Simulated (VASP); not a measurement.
# HoGeF4 (Cmmm) in VASP: relaxation of cell and atoms with PBE

Aim: the relaxation of cell and atoms of HoGeF4 with PBE.

All numbers are computed with VASP 6.6.1; they aren't measurements. Logs are shortened: lines on timing, memory, paths and dates and some standing lists are left out, and cuts for length are marked.

## (1) The cell of the first run

It takes space group Cmmm (No. 65, orthorhombic). The conventional cell has a = 7.628 Å, b = 10.777 Å, c = 3.445 Å, α = 90.00°, β = 90.00°, γ = 90.00°. Ho (site symmetry mmm) has 6 F at 2.17 Å within 2.9 Å. Ge (site symmetry mmm) has 4 F at 2.38 Å within 3.1 Å. Within 2.9 Å of F (site symmetry 2mm) lie 1 Ho at 2.17 Å and 2 Ge at 2.38 Å. F (site symmetry m2m) has 2 Ho at 2.17 Å and 1 F at 2.64 Å within 2.9 Å.

The cell was generated, and may not be a known phase.

## (2) Relaxation of cell and atoms, PBE

Contents of INCAR:

```
ALGO = Normal
EDIFF = 1E-7
EDIFFG = -0.01
ENCUT = 600
GGA = PE
GGA_COMPAT = F
IBRION = 2
ISIF = 3
ISMEAR = 0
LASPH = T
LCHARG = F
LMAXMIX = 6
LREAL = F
LWAVE = F
NELM = 200
NELMIN = 4
NSW = 100
PREC = Accurate
SIGMA = 0.1
```

Contents of KPOINTS:

```
k-points
0
Gamma
  6 6 12
```

Contents of POSCAR:

```
HoGeF4
1.0
    3.8137633312     -5.3887124192      0.0000000000
    3.8137633312      5.3887124192      0.0000000000
    0.0000000000      0.0000000000      3.4452658671
Ho Ge F
1 1 4
Direct
    0.5000000000      0.5000000000      0.5000000000
    0.0000000000      0.0000000000      0.0000000000
    0.2149635527      0.2149635527      0.5000000000
    0.7850364473      0.7850364473      0.5000000000
    0.6227029119      0.3772970881      0.0000000000
    0.3772970881      0.6227029119      0.0000000000
```

Potentials or basis: VASP PAW PBE potentials, release 64 (Ho_3, Ge_d, F), 4f in core.

Started as:

```console
$ cat potpaw_PBE.64/Ho_3/POTCAR potpaw_PBE.64/Ge_d/POTCAR potpaw_PBE.64/F/POTCAR > POTCAR
$ mpirun -np 1 vasp_std > vasp.out
```

OUTCAR:

```text
EDIFF = 1E-7
   EDIFFG = -0.01
   ENCUT = 600
   GGA = PE
   IBRION = 2
   ISIF = 3
   ISMEAR = 0
   LASPH = T
   LREAL = F
   NELM = 200
   NELMIN = 4
   NSW = 100
   PREC = Accurate

 ion  position               nearest neighbor table
   1  0.500  0.500  0.500-   5 2.17   6 2.17   5 2.17   6 2.17   3 2.17   4 2.17
   2  0.000  0.000  0.000-   3 2.38   4 2.38   3 2.38   4 2.38
   3  0.215  0.215  0.500-   1 2.17   2 2.38   2 2.38
   4  0.785  0.785  0.500-   1 2.17   2 2.38   2 2.38
   5  0.623  0.377  0.000-   1 2.17   1 2.17
   6  0.377  0.623  0.000-   1 2.17   1 2.17

  LATTYP: Found a base centered orthorhombic cell.
 ALAT       =     7.6275266624
 B/A-ratio  =     1.4129645579
 C/A-ratio  =     0.4516884725

  Lattice vectors:

 A1 = (   3.8137633312,  -5.3887124192,   0.0000000000)
 A2 = (   3.8137633312,   5.3887124192,   0.0000000000)
 A3 = (   0.0000000000,   0.0000000000,   3.4452658671)

Analysis of symmetry for initial positions (statically):
=====================================================================
 Subroutine PRICEL returns:
 Original cell was already a primitive cell.

 Routine SETGRP: Setting up the symmetry group for a
 base centered orthorhombic supercell.

 Subroutine GETGRP returns: Found  8 space group operations
 (whereof  8 operations were pure point group operations)
 out of a pool of  8 trial point group operations.

The static configuration has the point symmetry D_2h.

Analysis of symmetry for dynamics (positions and initial velocities):
=====================================================================
 Subroutine PRICEL returns:
 Original cell was already a primitive cell.

 Routine SETGRP: Setting up the symmetry group for a
 base centered orthorhombic supercell.

 Subroutine GETGRP returns: Found  8 space group operations
 (whereof  8 operations were pure point group operations)
 out of a pool of  8 trial point group operations.

The dynamic configuration has the point symmetry D_2h.

 Subroutine INISYM returns: Found  8 space group operations
 (whereof  8 operations are pure point group operations),
 and found     1 'primitive' translations

----------------------------------------------------------------------------------------

                                     Primitive cell

  volume of cell :     141.6092

  direct lattice vectors                    reciprocal lattice vectors
     3.813763331 -5.388712419  0.000000000     0.131104098 -0.092786544  0.000000000
     3.813763331  5.388712419  0.000000000     0.131104098  0.092786544  0.000000000
     0.000000000  0.000000000  3.445265867     0.000000000  0.000000000  0.290253362

  length of vectors
     6.601743125  6.601743125  3.445265867     0.160616397  0.160616397  0.290253362

  position of ions in fractional coordinates (direct lattice)
     0.500000000  0.500000000  0.500000000
     0.000000000  0.000000000  0.000000000
     0.214963553  0.214963553  0.500000000
     0.785036447  0.785036447  0.500000000
     0.622702912  0.377297088  0.000000000
     0.377297088  0.622702912  0.000000000

  ion indices of the primitive-cell ions
   primitive index   ion index
                 1           1
                 2           2
                 3           3
                 4           4
                 5           5
                 6           6

----------------------------------------------------------------------------------------

 KPOINTS: k-points

Automatic generation of k-mesh.
 Grid dimensions read from file:
 generate k-points for:    6    6   12

 Generating k-lattice:

  Cartesian coordinates                     Fractional coordinates (reciprocal lattice)
     0.021850683 -0.015464424  0.000000000     0.166666667  0.000000000  0.000000000
     0.021850683  0.015464424  0.000000000     0.000000000  0.166666667  0.000000000
     0.000000000  0.000000000  0.024187780     0.000000000  0.000000000  0.083333333

  Length of vectors
     0.026769400  0.026769400  0.024187780

  Shift w.r.t. Gamma in fractional coordinates (k-lattice)
     0.000000000  0.000000000  0.000000000

 Subroutine IBZKPT returns following result:
 ===========================================

 Found     91 irreducible k-points:

 Following reciprocal coordinates:
            Coordinates               Weight
  0.000000  0.000000  0.000000      1.000000
  0.166667 -0.000000  0.000000      4.000000
  0.333333  0.000000  0.000000      4.000000
  0.500000 -0.000000  0.000000      2.000000
  0.166667  0.166667  0.000000      2.000000
  0.333333  0.166667  0.000000      4.000000
[... 16 lines left out ...]
  0.333333  0.333333  0.083333      4.000000
  0.500000  0.333333  0.083333      8.000000
 [... further k-points ...]
   k-points           NKPTS =     91   k-points in BZ     NKDIM =     91   number of bands    NBANDS=     30
   number of dos      NEDOS =    301   number of ions     NIONS =      6
   total plane-waves  NPLWV =  81648
   dimension x,y,z NGX =    54 NGY =   54 NGZ =   28
   dimension x,y,z NGXF=   108 NGYF=  108 NGZF=   56
   ions per type =               1   1   4
   NGX,Y,Z   is equivalent  to a cutoff of  13.60, 13.60, 13.51 a.u.
   NGXF,Y,Z  is equivalent  to a cutoff of  27.20, 27.20, 27.02 a.u.
 SYSTEM =  unknown system
   PREC   = accura    normal or accurate (medium, high low for compatibility)
   ISTART =      0    job   : 0-new  1-cont  2-samecut
   ICHARG =      2    charge: 1-file 2-atom 10-const
   ISPIN  =      1    spin polarized calculation?
   LNONCOLLINEAR =      F non collinear calculations
   LSORBIT =      F    spin-orbit coupling
   LASPH  =      T    aspherical Exc in radial PAW
   ENCUT  =  600.0 eV  44.10 Ry    6.64 a.u.  13.19 13.19  6.88*2*pi/ulx,y,z
   NELM   =    200;   NELMIN=  4; NELMDL= -5     # of ELM steps
   EDIFF  = 0.1E-06   stopping-criterion for ELM
   LREAL  =      F    real-space projection
   EDIFFG = -.1E-01   stopping-criterion for IOM
   NSW    =    100    number of steps for IOM
   IBRION =      2    ionic relax: 0-MD 1-quasi-New 2-CG
   NFREE  =      1    steps in history (QN), initial steepest desc. (CG)
   ISIF   =      3    stress and relaxation
   ISYM   =      2    0-nonsym 1-usesym 2-fastsym
   POTIM  = 0.5000    time-step for ionic-motion
   TEBEG  =    0.0;   TEEND  =   0.0 temperature during run
   PSTRESS=    0.0 pullay stress
   NELECT =      51.0000    total number of electrons
   NUPDOWN=      -1.0000    fix difference up-down
   EMIN   =  10.00;   EMAX   =-10.00  energy-range for DOS
   EFERMI =   0.00;   METHOD = LEGACY
   ISMEAR =     0;   SIGMA  =   0.10  broadening in eV -4-tet -1-fermi 0-gaus
   EFERMI_NEDOS =   21; number of points for ismear=-14 and -15
   IALGO  =     38    algorithm
   IMIX   =      4    mixing-type and parameters
     AMIX     =   0.40;   BMIX     =  1.00
     AMIX_MAG =   1.60;   BMIX_MAG =  1.00
  volume/ion in A,a.u.               =      23.60       159.27
  Fermi-wavevector in a.u.,A,eV,Ry     =   1.164754  2.201067 18.458385  1.356653
  Thomas-Fermi vector in A             =   2.301289
   LORBIT       =      0    0 simple, 1 ext, 2 COOP (PROOUT), +10 PAW based schemes
   GGA     = PE    functional components
   LHFCALC =     F    Hartree Fock is set to
   AEXX    =    0.0000 exact exchange contribution
   IVDW    =     0    specifies the selected vdW correction
   LEPSILON=     F    determine dielectric tensor
   LRPA    =     F    only Hartree local field effects (RPA)
 conjugate gradient relaxation of ions
 non-spin polarized calculation
 Gauss-broadening in eV      SIGMA  =   0.10
  energy-cutoff  :      600.00
  volume of cell :      141.61
 maximum number of plane-waves:      4772
 NGX is ok and might be reduce to    54
   NGX = 27   NGY = 27   NGZ = 13

--------------------------------------- Ionic step        1  -------------------------------------------

 number of electron      50.9999996 magnetization

 Free energy of the ion-electron system (eV)
  ---------------------------------------------------
  ext. energy  EPLUGINS =         0.00000000
  ---------------------------------------------------
  free energy    TOTEN  =       -33.35288315 eV

  energy without entropy =      -33.34260766  energy(sigma->0) =      -33.34774541

------------------------ aborting loop because EDIFF is reached ----------------------------------------

  FORCE on cell =-STRESS in cart. coord.  units (eV):
  Direction    XX          YY          ZZ          XY          YZ          ZX
  --------------------------------------------------------------------------------------
  -------------------------------------------------------------------------------------
  Total        0.4031817      0.3808351      0.7858477     -0.0000000      0.0000000      0.0000000
  in kB        4.5616280      4.3087977      8.8911404     -0.0000000      0.0000000      0.0000000
  external PRESSURE =       5.9205220 kB  Pullay stress =       0.0000000 kB
[... 101 lines left out ...]
  FREE ENERGIE OF THE ION-ELECTRON SYSTEM (eV)
  ---------------------------------------------------
  free  energy   TOTEN  =       -33.3572568333 eV

  energy  without entropy=      -33.3467226048  energy(sigma->0) =      -33.35198972

[... ionic steps 4 to 22 ...]

--------------------------------------- Ionic step       23  -------------------------------------------

 number of electron      50.9999989 magnetization

------------------------ aborting loop because EDIFF is reached ----------------------------------------

  FORCE on cell =-STRESS in cart. coord.  units (eV):
  Direction    XX          YY          ZZ          XY          YZ          ZX
  --------------------------------------------------------------------------------------
  -------------------------------------------------------------------------------------
  Total       -0.0037343      0.0122746     -0.0070509      0.0000000      0.0000000      0.0000000
  in kB       -0.0436956      0.1436252     -0.0825027      0.0000000      0.0000000      0.0000000
  external PRESSURE =       0.0058090 kB  Pullay stress =       0.0000000 kB
[... 65 lines left out ...]
  energy  without entropy=      -33.3506822164  energy(sigma->0) =      -33.35608677

--------------------------------------- Ionic step       25  -------------------------------------------

 number of electron      50.9999985 magnetization

 Free energy of the ion-electron system (eV)
  ---------------------------------------------------
  ext. energy  EPLUGINS =         0.00000000
  ---------------------------------------------------
  free energy    TOTEN  =       -33.36154090 eV

  energy without entropy =      -33.35063277  energy(sigma->0) =      -33.35608683

 E-fermi :   1.3812     XC(G=0):  -7.4855

 val. band max:        1.3788415973   @ k =   0.3333   0.1667   0.2500
 cond. band min:       1.3935563456   @ k =   0.3333   0.0000   0.2500
 fundamental gap:      0.0147147484
 Fermi energy:         1.3812151428

 k-point     1 :       0.0000    0.0000    0.0000
  band No.  band energies     occupation
      1     -25.3545      2.00000
      2     -25.1578      2.00000
      3     -24.9312      2.00000
      4     -24.9146      2.00000
      5     -24.7192      2.00000
      6     -24.7099      2.00000
[... 781 lines left out ...]
     29       4.5313      0.00000
     30       4.8320      0.00000

 [... further k-points ...]

------------------------ aborting loop because EDIFF is reached ----------------------------------------

  FORCE on cell =-STRESS in cart. coord.  units (eV):
  Direction    XX          YY          ZZ          XY          YZ          ZX
  --------------------------------------------------------------------------------------
  -------------------------------------------------------------------------------------
  Total       -0.0054547     -0.0384027     -0.0272100      0.0000000      0.0000000      0.0000000
  in kB       -0.0639856     -0.4504795     -0.3191854      0.0000000      0.0000000      0.0000000
  external PRESSURE =      -0.2778835 kB  Pullay stress =       0.0000000 kB
[... 21 lines left out ...]
  FREE ENERGIE OF THE ION-ELECTRON SYSTEM (eV)
  ---------------------------------------------------
  free  energy   TOTEN  =       -33.3615408960 eV

  energy  without entropy=      -33.3506327717  energy(sigma->0) =      -33.35608683

 reached required accuracy - stopping structural energy minimisation
```

Run time: 1.7 h. Hardware: 1 thread of Intel Xeon Platinum 8488C (Sapphire Rapids), shared host; peak memory 0.61 GiB.

Results:

* Free energy: -33.3615 eV
* Relaxed volume: 22.76 Å³/atom
* Relaxed cell: a = 6.424 Å, b = 6.424 Å, c = 3.467 Å, α = 90.00°, β = 90.00°, γ = 107.33°
* Space group after relaxing (to 0.1 Å): Cmmm (No. 65)
* Energy gained by relaxing: 1.4 meV/atom
* Ionic steps: 25
* Pressure after relaxing: 0.0 GPa
* Largest force after relaxing: 0.010 eV/Å
* Band gap on the k mesh: zero (an odd number of electrons rules out a gap without spin polarisation)

Forces in eV/Å, atoms in the order of the input:
```
Ho   0.000  0.000  0.000
Ge   0.000  0.000  0.000
F    0.010  0.000  0.000
F   -0.010  0.000  0.000
F    0.000  0.008  0.000
F    0.000 -0.008  0.000
```

The path:
| step | energy change (eV) | largest force (eV/Å) | pressure (GPa) | volume (Å³) |
| --- | --- | --- | --- | --- |
| 1 | 0.0000 | 0.1926 | 0.59 | 141.61 |
| 2 | -0.0034 | 0.0622 | -0.42 | 143.40 |
| 3 | -0.0044 | 0.0481 | -0.11 | 142.82 |
| 4 | -0.0048 | 0.0342 | -0.06 | 142.58 |
| 5 | -0.0052 | 0.0176 | -0.05 | 142.30 |
| 6 | -0.0052 | 0.0174 | 0.02 | 141.75 |
| 7 | -0.0053 | 0.0087 | 0.00 | 142.01 |
| 8 | -0.0056 | 0.0168 | -0.03 | 141.82 |
| 9 | -0.0057 | 0.0456 | -0.05 | 141.48 |
| 10 | -0.0059 | 0.0357 | -0.03 | 141.24 |
| 11 | -0.0060 | 0.0424 | -0.02 | 140.86 |
| 12 | -0.0063 | 0.0324 | -0.02 | 140.67 |
| 13 | -0.0069 | 0.0034 | -0.03 | 140.11 |
| 14 | -0.0074 | 0.0538 | -0.08 | 138.98 |
| 15 | -0.0076 | 0.0461 | -0.05 | 138.77 |
| 16 | -0.0079 | 0.0231 | 0.01 | 138.16 |
| 17 | -0.0077 | 0.0241 | 0.16 | 136.93 |
| 18 | -0.0080 | 0.0088 | 0.06 | 137.78 |
| 19 | -0.0081 | 0.0057 | 0.03 | 137.69 |
| 20 | -0.0084 | 0.0068 | -0.06 | 137.42 |
| 21 | -0.0084 | 0.0077 | -0.08 | 137.37 |
| 22 | -0.0085 | 0.0216 | -0.03 | 137.10 |
| 23 | -0.0085 | 0.0305 | 0.00 | 136.93 |
| 24 | -0.0086 | 0.0180 | -0.01 | 136.82 |
| 25 | -0.0087 | 0.0097 | -0.03 | 136.58 |

Final structure:
```
Ho Ge F
1.0
     3.80642   -5.17493    0.00000
     3.80642    5.17493    0.00000
     0.00000    0.00000    3.46694
Ho Ge F
1 1 4
Direct
  0.50000 0.50000 0.50000
  0.00000 0.00000 0.00000
  0.21311 0.21311 0.50000
  0.78689 0.78689 0.50000
  0.62856 0.37144 0.00000
  0.37144 0.62856 0.00000
```

Caveat: spin-orbit coupling is left out, which moves the levels of the heavy elements; the 4f electrons are frozen in the core, so they carry no moment and show no levels; an odd number of electrons without spin polarisation forces a metal; a magnetic or distorted state may lie lower; the run has no spin polarisation. With open d or f shells a metallic result of PBE can be an artefact of self-interaction; +U or a hybrid may open a gap.
